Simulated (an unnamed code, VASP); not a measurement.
# Ge4W: VASP beside the unnamed code

```
Ge W
1.0
    -2.84773    2.84773    2.84773
     2.84773   -2.84773    2.84773
     2.84773    2.84773   -2.84773
Ge W
4 1
Direct
  0.00000 0.00000 0.50000
  0.00000 0.50000 0.00000
  0.50000 0.00000 0.00000
  0.50000 0.50000 0.50000
  0.00000 0.00000 0.00000
```

Change from the starting cell: species swapped into the MnGa4 type (Im-3m, No. 229).

Alike in both runs: task relaxation of cell and atoms; functional PBE; k mesh 4 × 4 × 4; occupations gaussian, width 0.1 eV; no spin polarisation.

```csv
,VASP,unnamed code
version,VASP 6.6.1,unnamed code
potentials or method,"VASP PAW PBE potentials, release 64 (Ge_d, W_sv)","scalar-relativistic, plane waves, PAW"
plane-wave cutoff (eV),600,420
valence electrons in the cell,70,70
```

VASP gave:

- gap on the k mesh at the Fermi level, each at its own relaxed structure (eV): none
- relaxed volume (Å³/atom): 20.85
- relaxed length of the cell vector where the two differ most in proportion (Å): 5.135

**Question.** Estimate the unnamed code's values.

**Answer.** gap on the k mesh at the Fermi level, each at its own relaxed structure (eV): none; relaxed volume (Å³/atom): 20.78; relaxed length of the cell vector where the two differ most in proportion (Å): 5.130.

A gap of «none» marks a metal or a gap that the smearing closes.

The k mesh is coarse, so the values compare programs but aren't converged. Spin-orbit coupling is off throughout.

Run times:

- unnamed code: 8.3 s of wall time on 1 thread of an Intel Xeon Platinum 8375C (Ice Lake), started by `dft run input.yaml --threads 1 --pin off --max-ram 2048MiB --backend cpu --events-out ev --progress --plain --runs-dir out`.

Each time is that of a single run on a shared host, so it is rough. The unnamed code's time covers its whole relaxation, of 5 steps. The unnamed code was a development build.
